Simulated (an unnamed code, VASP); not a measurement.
## Two plane-wave programs on Cs2CdSi

The input INCAR:

```
PREC = Accurate
ENCUT = 600
EDIFF = 1E-7
ISMEAR = 0
SIGMA = 0.1
LREAL = False
LASPH = True
NELM = 100
ALGO = Fast
ISIF = 3
LWAVE = False
LCHARG = False
GGA = PE
IBRION = 2
NSW = 90
EDIFFG = -0.04
```

KPOINTS

```
Automatic mesh
0
Gamma
  4 4 6
```

File POSCAR:

```
Cs2CdSi
1.0
    7.1322388092      0.0000000000      0.0000000000
    0.0000000000      7.1322388092      0.0000000000
    0.0000000000      0.0000000000      3.5703483760
Cs Cd Si
2 1 1
Direct
    0.0000000000      0.5000000000      0.5000000000
    0.5000000000      0.0000000000      0.5000000000
    0.5000000000      0.5000000000      0.5000000000
    0.0000000000      0.0000000000      0.0000000000
```

Input for the unnamed code:

```yaml
crystal:
  lattice:
    - [7.1322388092, 0.0, 0.0]
    - [0.0, 7.1322388092, 0.0]
    - [0.0, 0.0, 3.570348376]
  atoms:
    - { symbol: Cs, position: [0.0, 0.5, 0.5] }
    - { symbol: Cs, position: [0.5, 0.0, 0.5] }
    - { symbol: Cd, position: [0.5, 0.5, 0.5] }
    - { symbol: Si, position: [0.0, 0.0, 0.0] }
basis:
  ecutwfc: 420
kpoints:
  mp_grid: { grid: [4, 4, 6] }
hamiltonian:
  xc: pbe
scf:
  occupations: { method: gaussian, width: 0.1 }
  lower_state_search: "off"
output:
  forces: true
  stress: true
  eigenvalues: true
relax:
  adjacent_minimum: "off"
  f_tol: 0.04
  max_steps: 70
  cell: { stress_tol: 0.4 }
```

Alike in both runs: task relaxation of cell and atoms; functional PBE; k mesh 4 × 4 × 6; occupations gaussian, width 0.1 eV; no spin polarisation.

```csv
,VASP,unnamed code
version,VASP 6.6.1,unnamed code
potentials or method,"VASP PAW PBE potentials, release 64 (Cs_sv, Cd, Si)","scalar-relativistic, plane waves, PAW"
plane-wave cutoff (eV),600,420
valence electrons in the cell,34,42
```

The unnamed code gave:

```
gap on the k mesh at the Fermi level, each at its own relaxed structure (eV)  : none
relaxed volume (Å³/atom)                                                      : 45.40
relaxed length of the cell vector where the two differ most in proportion (Å) : 3.570
```

Task: What did VASP give for the same quantities?

Result: gap on the k mesh at the Fermi level, each at its own relaxed structure (eV): none; relaxed volume (Å³/atom): 46.57; relaxed length of the cell vector where the two differ most in proportion (Å): 3.619.

A gap of «none» marks a metal or a gap that the smearing closes. VASP's potentials hold 34 valence electrons a cell and the unnamed code's 42, so a difference there can come from the potentials and not from the codes.

Spin-orbit coupling is off throughout.

Time and hardware:

|  | unnamed code | VASP |
| --- | --- | --- |
| wall time | 14 s | not given |
| run on | 1 thread | 1 core |
| processor | Arm Neoverse V2 | virtual AMD Turin |
| launch command | `dft run input.yaml --threads 1 --pin off --max-ram 2048MiB --backend cpu --events-out ev --progress --plain --runs-dir out` | `mpirun -np 1 vasp_std > vasp.out` |

Each run was timed once on a host shared with other jobs, which can slow it. The unnamed code's time covers its whole relaxation, of 2 steps. The unnamed code was a development build. These times show the scale of the cost.
